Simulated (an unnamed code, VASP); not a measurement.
GaNi in VASP and in the unnamed code

```
CELL_PARAMETERS angstrom
2.88600 0.00000 0.00000
0.00000 2.88600 0.00000
0.00000 0.00000 2.88600
ATOMIC_POSITIONS crystal
Ga 0.00227 0.02195 0.99983
Ni 0.52443 0.50790 0.50061
```

Alike in both runs: task single point; functional LDA; k mesh 7 × 7 × 7; occupations fermi-dirac, width 0.1 eV; collinear spin.

|  | VASP | unnamed code |
| --- | --- | --- |
| version | VASP 6.6.1 | unnamed code |
| potentials or method | VASP PAW LDA potentials, release 64 (Ga_d, Ni), cutoff 520 eV | plane waves, PAW |
| valence electrons in the cell | 23 | 31 |

|  | VASP | unnamed code | unnamed code less VASP |
| --- | --- | --- | --- |
| pressure (GPa) | -7.2 | -7.7 | -0.44 |
| traceless stress, the component that is largest in VASP (GPa) | -0.41 | -0.41 | +0.004 |
| rms of the force components (eV/Å) | 0.195 | 0.190 | -0.0046 |
| net moment per atom (μB) | 0.00 | 0.00 | 0.000 |

LDA's correlation is that of Perdew and Zunger in VASP and of Perdew and Wang (1992) in the unnamed code. Atom by atom the forces differ by 0.005 eV/Å (rms over components). VASP's potentials hold 23 valence electrons a cell and the unnamed code's 31, so a difference there can come from the potentials and not from the codes. The unnamed code's warnings: seeded moment not kept, stress scf threshold loose.

Time and hardware:

- unnamed code: 37 s of wall time on 1 thread of an Arm Neoverse V1.

Each run was timed once on a host shared with other jobs, which can slow it. A run may also have computed things that aren't shown. The unnamed code was a development build. These times show the scale of the cost.
